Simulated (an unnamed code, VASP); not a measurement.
One calculation of CaF2, two programs

The input POSCAR:

```
CaF2
1.0
    0.0000000000      2.7739848333      2.7739848333
    2.7739848333      0.0000000000      2.7739848333
    2.7739848333      2.7739848333      0.0000000000
Ca F
1 2
Direct
    0.0000000000      0.0000000000      0.0000000000
    0.2500000000      0.2500000000      0.2500000000
    0.7500000000      0.7500000000      0.7500000000
```

INCAR.step1

```
ALGO     = Normal         # electronic algorithm
EDIFF    = 1E-5           # SCF threshold, eV
ENCUT    = 520            # plane-wave cutoff, eV
GGA      = PE             # functional
GGA_COMPAT= False        
ISIF     = 2              # what is computed and relaxed
ISMEAR   = 0              # smearing method
LASPH    = True           # aspherical terms in the spheres
LCHARG   = False          # write CHGCAR
LREAL    = False          # projectors in reciprocal space
LWAVE    = True           # write WAVECAR
NBANDS   = 19             # bands
NELM     = 120            # most SCF steps
PREC     = Accurate       # precision mode
SIGMA    = 0.01           # smearing width, eV
```

Contents of INCAR.step2:

```
ALGO     = Normal         # electronic algorithm
EDIFF    = 1E-6           # SCF threshold, eV
ENCUT    = 520            # plane-wave cutoff, eV
GGA      = PE             # functional
GGA_COMPAT= False        
HFSCREEN = 0.2079         # screening, 1/A
ISIF     = 2              # what is computed and relaxed
ISMEAR   = 0              # smearing method
ISTART   = 1            
LASPH    = True           # aspherical terms in the spheres
LCHARG   = False          # write CHGCAR
LHFCALC  = True           # exact exchange
LREAL    = False          # projectors in reciprocal space
LWAVE    = False          # write WAVECAR
NBANDS   = 19             # bands
NELM     = 120            # most SCF steps
PREC     = Accurate       # precision mode
PRECFOCK = Normal       
SIGMA    = 0.01           # smearing width, eV
```

Contents of KPOINTS:

```
k-points
0
Gamma
  6 6 6
```

Input for the unnamed code:

```yaml
crystal:
  lattice:
    - [0.0, 2.7739848333, 2.7739848333]
    - [2.7739848333, 0.0, 2.7739848333]
    - [2.7739848333, 2.7739848333, 0.0]
  atoms:
    - { symbol: Ca, position: [0.0, 0.0, 0.0] }
    - { symbol: F, position: [0.25, 0.25, 0.25] }
    - { symbol: F, position: [0.75, 0.75, 0.75] }
kpoints:
  mp_grid: { grid: [6, 6, 6] }
  band_path:
    path:
      - [0.0, 0.0, 0.0]
      - [0.5, 0.0, 0.5]
      - [0.625, 0.25, 0.625]
      - [0.375, 0.375, 0.75]
      - [0.5, 0.5, 0.5]
      - [0.5, 0.25, 0.75]
      - [0.0, 0.5, 0.5]
    npoints: 1
hamiltonian:
  xc: hse06
scf:
  occupations: { method: fixed }
  n_extra_bands: 4
output:
  forces: true
  stress: true
  eigenvalues: true
```

Change from the starting cell: hydrostatic strain +2.0%.

Alike in both runs: task single point; functional HSE06; k mesh 6 × 6 × 6; no spin polarisation.

|  | VASP | unnamed code |
| --- | --- | --- |
| version | VASP 6.6.1 | unnamed code |
| potentials or method | VASP PAW PBE potentials, release 64 (Ca_sv, F) | plane waves, PAW |
| plane-wave cutoff (eV) | 520 | 420 |
| occupations | gaussian, width 0.01 eV | fixed |
| valence electrons in the cell | 24 | 24 |

|  | VASP | unnamed code | unnamed code less VASP |
| --- | --- | --- | --- |
| gap on the k mesh at the Fermi level (eV) | 9.05 | 9.08 | +0.028 |
| pressure (GPa) | -3.0 | -3.3 | -0.32 |

The unnamed code's warnings: stress exchange threshold loose, stress scf threshold loose.

How long it took:

- unnamed code: 15 s of wall time on 1 NVIDIA H100 GPU, with 2 threads of an AMD EPYC 7R13 (Zen 3).

Each run was timed once on a host shared with other jobs, which can slow it. A run may also have computed things that aren't shown. The unnamed code was a development build.
